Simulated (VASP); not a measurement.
Runs of VASP 6.6.1 on Rh. The structure is that of space group Fm-3m (No. 225), or close to it. The cells are those of the table. 

| cell | k mesh | further INCAR settings | gap on the mesh (eV) | pressure (GPa) |
| --- | --- | --- | --- | --- |
| a = 2.646, b = 2.646, c = 3.815 Å, 2 atoms | 20 × 20 × 14 | ALGO = Fast; EDIFF = 1e-07; NBANDS = 22 | none | 3.4 |
| a = 2.673, b = 2.673, c = 3.780 Å, 2 atoms | 20 × 20 × 14 | ALGO = Fast; EDIFF = 1e-06; NBANDS = 22 | none | -0.1 |
| a = 2.700, b = 2.700, c = 3.748 Å, 2 atoms | 20 × 20 × 14 | ALGO = Fast; EDIFF = 1e-06; NBANDS = 22 | none | (b) |
| a = 2.726, b = 2.726, c = 3.714 Å, 2 atoms | 20 × 20 × 14 | ALGO = Fast; EDIFF = 1e-07; NBANDS = 22 | none | -6.0 |
| a = 2.673, b = 2.673, c = 3.780 Å, 2 atoms | 20 × 20 × 14, shifted | ALGO = Fast; EDIFF = 1e-06; NBANDS = 22 | none | -0.1 |
| a = 2.593, b = 2.678, c = 3.829 Å, 2 atoms | 20 × 20 × 14 | ALGO = Fast; EDIFF = 1e-06; NBANDS = 22 | none | (a) |
| a = 2.700, b = 2.700, c = 3.757 Å, 2 atoms | 20 × 20 × 14 | ALGO = Fast; EDIFF = 1e-06; NBANDS = 22 | none | -4.0 |
| a = 2.593, b = 2.693, c = 3.808 Å, 2 atoms | 20 × 20 × 14 | ALGO = Fast; EDIFF = 1e-06; NBANDS = 22 | none | 5.2 |

Alike in all rows: task single point; level PBEsol; potentials or basis VASP PAW PBE potentials, release 64 (Rh_pv); no spin polarisation; cutoff (eV) 520; smearing gaussian 0.1 eV.

Problem. Fill in the values left out.

Solution. (a) 5.1; (b) -3.3.

Caveats: the PAW data sets were made with another functional, which shifts forces and pressure a little; the cell stands under tension (at least some runs); the stress differs along the axes, from 0 to 5 GPa (at least some runs); the stress differs along the axes, from -9 to -0 GPa (at least some runs); the stress differs along the axes, from -0 to 8 GPa (at least some runs); the stress differs along the axes, from 1 to 7 GPa (at least some runs).

A k mesh can miss the band edges, and the runs leave out spin-orbit coupling on Rh.

A gap of «none» marks levels without a gap at the run's occupations.

Timing: 8 timed runs behind this (PBEsol single point; inputs of 2 atoms) took 66 s to 2.7 min of wall time each (median 92 s), on one MPI rank of Intel Xeon 6975P-C (Granite Rapids). Launch command: `mpirun -np 1 vasp_std > vasp.out`. The hosts were shared with other jobs, which can slow a run.
